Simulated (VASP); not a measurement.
# MoS2 (P6_3/mmc) in VASP: single point with PBE

Aim: the single point of MoS2 with PBE.

Program: VASP 6.6.1. These are calculated values, not measurements. Logs are shortened: lines on timing, memory, paths and dates and some standing lists are left out, and cuts for length are marked.

## 1. The cell of the first run

The structure is hexagonal, space group P6_3/mmc (No. 194). The conventional cell has a = 3.169 Å, b = 3.169 Å, c = 12.324 Å, α = 90.00°, β = 90.00°, γ = 120.00°. Mo (site symmetry -6m2) has 6 S at 2.41 Å and 6 Mo at 3.17 Å within 3.2 Å. S (site symmetry 3m) has 3 Mo at 2.41 Å and 7 S at 3.13 to 3.17 Å within 3.2 Å.

## 2. Single point, PBE

File INCAR:

```
SYSTEM = MoS2
ALGO = Normal ; EDIFF = 1E-6
ENCUT = 500 ; GGA = PE
GGA_COMPAT = .False. ; ISIF = 2
ISMEAR = -1 ; LASPH = .True.
LCHARG = .False. ; LREAL = .False.
LWAVE = .False. ; NBANDS = 35
NELM = 120 ; PREC = Accurate
SIGMA = 0.1
```

File KPOINTS:

```
k-points
0
Gamma
  8 8 2
  0 0 0
```

File POSCAR:

```
MoS2
1.0
    3.1690000000      0.0000000000      0.0000000000
   -1.5845000000      2.7444300000      0.0000000000
    0.0000000000      0.0000000000     12.3240000000
Mo S
2 4
Direct
    0.3333333333      0.6666666667      0.2500000000
    0.6666666667      0.3333333333      0.7500000000
    0.3333333333      0.6666666667      0.6230000000
    0.6666666667      0.3333333333      0.1230000000
    0.3333333333      0.6666666667      0.8770000000
    0.6666666667      0.3333333333      0.3770000000
```

Potentials or basis: VASP PAW PBE potentials, release 64 (Mo_sv, S).

Command:

```
$ cat potpaw_PBE.64/Mo_sv/POTCAR potpaw_PBE.64/S/POTCAR > POTCAR
$ mpirun -np 1 vasp_std > vasp.out
```

OUTCAR:

```text
SYSTEM = MoS2
   EDIFF = 1E-6
   ENCUT = 500
   GGA = PE
   ISIF = 2
   ISMEAR = -1
   LASPH = .True.
   LREAL = .False.
   NELM = 120
   PREC = Accurate

 ion  position               nearest neighbor table
   1  0.333  0.667  0.250-   4 2.41   6 2.41   4 2.41   6 2.41   4 2.41   6 2.41
   2  0.667  0.333  0.750-   3 2.41   5 2.41   3 2.41   5 2.41   3 2.41   5 2.41
   3  0.333  0.667  0.623-   2 2.41   2 2.41   2 2.41
   4  0.667  0.333  0.123-   1 2.41   1 2.41   1 2.41
   5  0.333  0.667  0.877-   2 2.41   2 2.41   2 2.41
   6  0.667  0.333  0.377-   1 2.41   1 2.41   1 2.41

  LATTYP: Found a hexagonal cell.
 ALAT       =     3.1690000000
 C/A-ratio  =     3.8889239508

  Lattice vectors:

 A1 = (   3.1690000000,   0.0000000000,   0.0000000000)
 A2 = (  -1.5845000000,   2.7444300000,   0.0000000000)
 A3 = (   0.0000000000,   0.0000000000,  12.3240000000)

Analysis of symmetry for initial positions (statically):
=====================================================================
 Subroutine PRICEL returns:
 Original cell was already a primitive cell.

 Routine SETGRP: Setting up the symmetry group for a
 hexagonal supercell.

 Subroutine GETGRP returns: Found 24 space group operations
 (whereof 12 operations were pure point group operations)
 out of a pool of 24 trial point group operations.

The static configuration has the point symmetry D_3d.
 The point group associated with its full space group is D_6h.

Analysis of symmetry for dynamics (positions and initial velocities):
=====================================================================
 Subroutine PRICEL returns:
 Original cell was already a primitive cell.

 Routine SETGRP: Setting up the symmetry group for a
 hexagonal supercell.

 Subroutine GETGRP returns: Found 24 space group operations
 (whereof 12 operations were pure point group operations)
 out of a pool of 24 trial point group operations.

The dynamic configuration has the point symmetry D_3d.
 The point group associated with its full space group is D_6h.

 Subroutine INISYM returns: Found 24 space group operations
 (whereof 12 operations are pure point group operations),
 and found     1 'primitive' translations

----------------------------------------------------------------------------------------

                                     Primitive cell

  volume of cell :     107.1830

  direct lattice vectors                    reciprocal lattice vectors
     3.169000000  0.000000000  0.000000000     0.315556958  0.182187194  0.000000000
    -1.584500000  2.744430000  0.000000000     0.000000000  0.364374387  0.000000000
     0.000000000  0.000000000 12.324000000     0.000000000  0.000000000  0.081142486

  length of vectors
     3.169000000  3.168996099 12.324000000     0.364373939  0.364374387  0.081142486

  position of ions in fractional coordinates (direct lattice)
     0.333333333  0.666666667  0.250000000
     0.666666667  0.333333333  0.750000000
     0.333333333  0.666666667  0.623000000
     0.666666667  0.333333333  0.123000000
     0.333333333  0.666666667  0.877000000
     0.666666667  0.333333333  0.377000000

  ion indices of the primitive-cell ions
   primitive index   ion index
                 1           1
                 2           2
                 3           3
                 4           4
                 5           5
                 6           6

----------------------------------------------------------------------------------------

 KPOINTS: k-points

Automatic generation of k-mesh.
 Grid dimensions read from file:
 generate k-points for:    8    8    2

 Generating k-lattice:

  Cartesian coordinates                     Fractional coordinates (reciprocal lattice)
     0.039444620  0.022773399  0.000000000     0.125000000  0.000000000  0.000000000
     0.000000000  0.045546798  0.000000000     0.000000000  0.125000000  0.000000000
     0.000000000  0.000000000  0.040571243     0.000000000  0.000000000  0.500000000

  Length of vectors
     0.045546742  0.045546798  0.040571243

  Shift w.r.t. Gamma in fractional coordinates (k-lattice)
     0.000000000  0.000000000  0.000000000

 Subroutine IBZKPT returns following result:
 ===========================================

 Found     20 irreducible k-points:

 Following reciprocal coordinates:
            Coordinates               Weight
  0.000000  0.000000  0.000000      1.000000
  0.125000  0.000000  0.000000      6.000000
  0.250000  0.000000  0.000000      6.000000
  0.375000  0.000000  0.000000      6.000000
  0.500000  0.000000  0.000000      3.000000
  0.125000  0.125000  0.000000      6.000000
[... 12 lines left out ...]
  0.250000  0.250000  0.500000      6.000000
  0.375000  0.250000  0.500000      6.000000
   k-points           NKPTS =     20   k-points in BZ     NKDIM =     20   number of bands    NBANDS=     35
   number of dos      NEDOS =    301   number of ions     NIONS =      6
   total plane-waves  NPLWV =  51840
   dimension x,y,z NGX =    24 NGY =   24 NGZ =   90
   dimension x,y,z NGXF=    48 NGYF=   48 NGZF=  180
   ions per type =               2   4
   NGX,Y,Z   is equivalent  to a cutoff of  12.59, 12.59, 12.14 a.u.
   NGXF,Y,Z  is equivalent  to a cutoff of  25.18, 25.18, 24.28 a.u.
 SYSTEM =  MoS2
   PREC   = accura    normal or accurate (medium, high low for compatibility)
   ISTART =      0    job   : 0-new  1-cont  2-samecut
   ICHARG =      2    charge: 1-file 2-atom 10-const
   ISPIN  =      1    spin polarized calculation?
   LNONCOLLINEAR =      F non collinear calculations
   LSORBIT =      F    spin-orbit coupling
   LASPH  =      T    aspherical Exc in radial PAW
   ENCUT  =  500.0 eV  36.75 Ry    6.06 a.u.   5.78  5.78 22.47*2*pi/ulx,y,z
   NELM   =    120;   NELMIN=  2; NELMDL= -5     # of ELM steps
   EDIFF  = 0.1E-05   stopping-criterion for ELM
   LREAL  =      F    real-space projection
   EDIFFG = 0.1E-04   stopping-criterion for IOM
   NSW    =      0    number of steps for IOM
   IBRION =     -1    ionic relax: 0-MD 1-quasi-New 2-CG
   NFREE  =      0    steps in history (QN), initial steepest desc. (CG)
   ISIF   =      2    stress and relaxation
   ISYM   =      2    0-nonsym 1-usesym 2-fastsym
   POTIM  = 0.5000    time-step for ionic-motion
   TEBEG  =    0.0;   TEEND  =   0.0 temperature during run
   PSTRESS=    0.0 pullay stress
   NELECT =      52.0000    total number of electrons
   NUPDOWN=      -1.0000    fix difference up-down
   EMIN   =  10.00;   EMAX   =-10.00  energy-range for DOS
   EFERMI =   0.00;   METHOD = LEGACY
   ISMEAR =    -1;   SIGMA  =   0.10  broadening in eV -4-tet -1-fermi 0-gaus
   EFERMI_NEDOS =   21; number of points for ismear=-14 and -15
   IALGO  =     38    algorithm
   IMIX   =      4    mixing-type and parameters
     AMIX     =   0.40;   BMIX     =  1.00
     AMIX_MAG =   1.60;   BMIX_MAG =  1.00
  volume/ion in A,a.u.               =      17.86       120.55
  Fermi-wavevector in a.u.,A,eV,Ry     =   1.286374  2.430894 22.514350  1.654758
  Thomas-Fermi vector in A             =   2.418452
   LORBIT       =      0    0 simple, 1 ext, 2 COOP (PROOUT), +10 PAW based schemes
   GGA     = PE    functional components
   LHFCALC =     F    Hartree Fock is set to
   AEXX    =    0.0000 exact exchange contribution
   IVDW    =     0    specifies the selected vdW correction
   LEPSILON=     F    determine dielectric tensor
   LRPA    =     F    only Hartree local field effects (RPA)
 non-spin polarized calculation
  energy-cutoff  :      500.00
  volume of cell :      107.18
 maximum number of plane-waves:      2744
 NGX is ok and might be reduce to    24

 number of electron      51.9999991 magnetization

 Free energy of the ion-electron system (eV)
  ---------------------------------------------------
  ext. energy  EPLUGINS =         0.00000000
  ---------------------------------------------------
  free energy    TOTEN  =       -43.61327116 eV

  energy without entropy =      -43.61257398  energy(sigma->0) =      -43.61292257

 E-fermi :   7.8474     XC(G=0): -10.8174

 val. band max:        7.4843971968   @ k =   0.0000   0.0000   0.0000
 cond. band min:       8.4784277522   @ k =   0.2500   0.1250   0.0000
 fundamental gap:      0.9940305554
 Fermi energy:         7.8473510002

 k-point     1 :       0.0000    0.0000    0.0000
  band No.  band energies     occupation
      1     -54.0200      2.00000
      2     -54.0200      2.00000
      3     -28.1691      2.00000
      4     -28.1690      2.00000
      5     -27.9498      2.00000
      6     -27.9498      2.00000
[... 27 lines left out ...]
     34       9.9298      0.00000
     35      13.0547      0.00000

 k-point     2 :       0.1250    0.0000    0.0000
  band No.  band energies     occupation
      1     -54.0142      2.00000
      2     -54.0142      2.00000
      3     -28.1577      2.00000
      4     -28.1576      2.00000
      5     -28.0079      2.00000
      6     -28.0079      2.00000
[... 27 lines left out ...]
     34      10.0292      0.00000
     35      14.0610      0.00000

 k-point     3 :       0.2500    0.0000    0.0000
  band No.  band energies     occupation
      1     -54.0002      2.00000
      2     -54.0002      2.00000
      3     -28.1461      2.00000
      4     -28.1461      2.00000
      5     -28.1301      2.00000
      6     -28.1300      2.00000
[... 27 lines left out ...]
     34      10.7405      0.00000
     35      14.9123      0.00000

 k-point     4 :       0.3750    0.0000    0.0000
  band No.  band energies     occupation
      1     -53.9862      2.00000
      2     -53.9862      2.00000
      3     -28.2813      2.00000
      4     -28.2813      2.00000
      5     -28.1023      2.00000
      6     -28.1023      2.00000
[... 27 lines left out ...]
     34      11.2123      0.00000
     35      13.6017      0.00000

 k-point     5 :       0.5000    0.0000    0.0000
  band No.  band energies     occupation
      1     -53.9804      2.00000
      2     -53.9803      2.00000
      3     -28.3366      2.00000
      4     -28.3366      2.00000
      5     -28.0908      2.00000
      6     -28.0908      2.00000
[... 486 lines left out ...]
 k-point    18 :       0.3750    0.1250    0.5000
  band No.  band energies     occupation
      1     -53.9803      2.00000
      2     -53.9803      2.00000
      3     -28.3067      2.00000
      4     -28.3067      2.00000
      5     -28.0908      2.00000
      6     -28.0908      2.00000
[... 27 lines left out ...]
     34      11.1387      0.00000
     35      13.7258      0.00000

 k-point    19 :       0.2500    0.2500    0.5000
  band No.  band energies     occupation
      1     -53.9803      2.00000
      2     -53.9803      2.00000
      3     -28.2655      2.00000
      4     -28.2655      2.00000
      5     -28.1132      2.00000
      6     -28.1132      2.00000
[... 27 lines left out ...]
     34      11.4748      0.00000
     35      14.4631      0.00000

 k-point    20 :       0.3750    0.2500    0.5000
  band No.  band energies     occupation
      1     -53.9762      2.00000
      2     -53.9762      2.00000
      3     -28.2700      2.00000
      4     -28.2700      2.00000
      5     -28.1578      2.00000
      6     -28.1578      2.00000
[... 27 lines left out ...]
     34      11.5825      0.00000
     35      13.9969      0.00000

------------------------ aborting loop because EDIFF is reached ----------------------------------------

  FORCE on cell =-STRESS in cart. coord.  units (eV):
  Direction    XX          YY          ZZ          XY          YZ          ZX
  --------------------------------------------------------------------------------------
  -------------------------------------------------------------------------------------
  Total        1.1613170      1.1613131      1.3988383      0.0000000     -0.0000000     -0.0000000
  in kB       17.3594222     17.3593652     20.9099020      0.0000000     -0.0000000     -0.0000000
  external PRESSURE =      18.5428965 kB  Pullay stress =       0.0000000 kB

 VOLUME and BASIS-vectors are now :
 -----------------------------------------------------------------------------
  energy-cutoff  :      500.00
  volume of cell :      107.18
      direct lattice vectors                 reciprocal lattice vectors
     3.169000000  0.000000000  0.000000000     0.315556958  0.182187194  0.000000000
    -1.584500000  2.744430000  0.000000000     0.000000000  0.364374387  0.000000000
     0.000000000  0.000000000 12.324000000     0.000000000  0.000000000  0.081142486

 POSITION                                       TOTAL-FORCE (eV/Angst)
 -----------------------------------------------------------------------------------
     -0.00000      1.82962      3.08100         0.000000     -0.000000      0.000000
      1.58450      0.91481      9.24300        -0.000000      0.000000      0.000000
     -0.00000      1.82962      7.67785        -0.000000     -0.000000      0.077633
      1.58450      0.91481      1.51585         0.000000     -0.000000      0.077633
     -0.00000      1.82962     10.80815        -0.000000      0.000000     -0.077633
      1.58450      0.91481      4.64615         0.000000      0.000000     -0.077633
 -----------------------------------------------------------------------------------
    total drift:                               -0.000000      0.000000     -0.000000

  FREE ENERGIE OF THE ION-ELECTRON SYSTEM (eV)
  ---------------------------------------------------
  free  energy   TOTEN  =       -43.6132711588 eV

  energy  without entropy=      -43.6125739789  energy(sigma->0) =      -43.61292257
```

It took 86 s on 1 thread of Intel Xeon (Emerald Rapids), shared host; peak memory 0.24 GiB.

What came out:

```yaml
Free_energy: -43.6133 eV
Pressure: 1.9 GPa
Largest_force: 0.078 eV/Å
Band_gap_on_the_k_mesh: 0.99 eV (least direct gap 1.94 eV)
```

Forces in eV/Å, atoms in the order of the input:
```
Mo   0.000  0.000  0.000
Mo   0.000  0.000  0.000
S    0.000  0.000  0.078
S    0.000  0.000  0.078
S    0.000  0.000 -0.078
S    0.000  0.000 -0.078
```

Caveat: this functional lacks dispersion, which binds layers or chains, so the pressure and a relaxed spacing across them are unreliable. A k mesh can miss the band edges.
